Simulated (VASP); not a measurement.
AlN, 4 atoms in the cell. The structure is hexagonal, space group P6_3mc (No. 186). The conventional cell has a = 3.067 Å, b = 3.067 Å, c = 4.910 Å, α = 90.00°, β = 90.00°, γ = 120.00°. Within 2.5 Å of Al (site symmetry 3m) lie 4 N at 1.86 to 1.87 Å. Within 2.5 Å of N (site symmetry 3m) lie 4 Al at 1.86 to 1.87 Å. 

- Program: VASP 6.6.1
- Task: relaxation of shape and atoms at fixed volume
- Functional: PBE
- Potentials or basis: VASP PAW PBE potentials, release 64 (Al, N)
- Cutoff: 600 eV
- k mesh: 9 × 9 × 6
- Occupations: gaussian, width 0.02 eV
- Spin: no spin polarisation
- Dipole correction: no
- Further INCAR settings: ALGO = Normal; EDIFF = 1e-07; IBRION = 2; EDIFFG = -0.01; NSW = 50; ISIF = 4

Potentials or basis: VASP PAW PBE potentials, release 64 (Al, N).

Command:

```sh
$ cat potpaw_PBE.64/Al/POTCAR potpaw_PBE.64/N/POTCAR > POTCAR
$ mpirun -np 1 vasp_std > vasp.out
```

Hardware: 1 thread of Intel Xeon 8481C, on a shared host.

Task: Estimate the wall time of this run.

Result: It took 80 s on 1 thread of Intel Xeon 8481C, with other jobs on the host, peak memory 0.18 GiB. Counts: scf iterations 24, k points 48, ion steps 3.
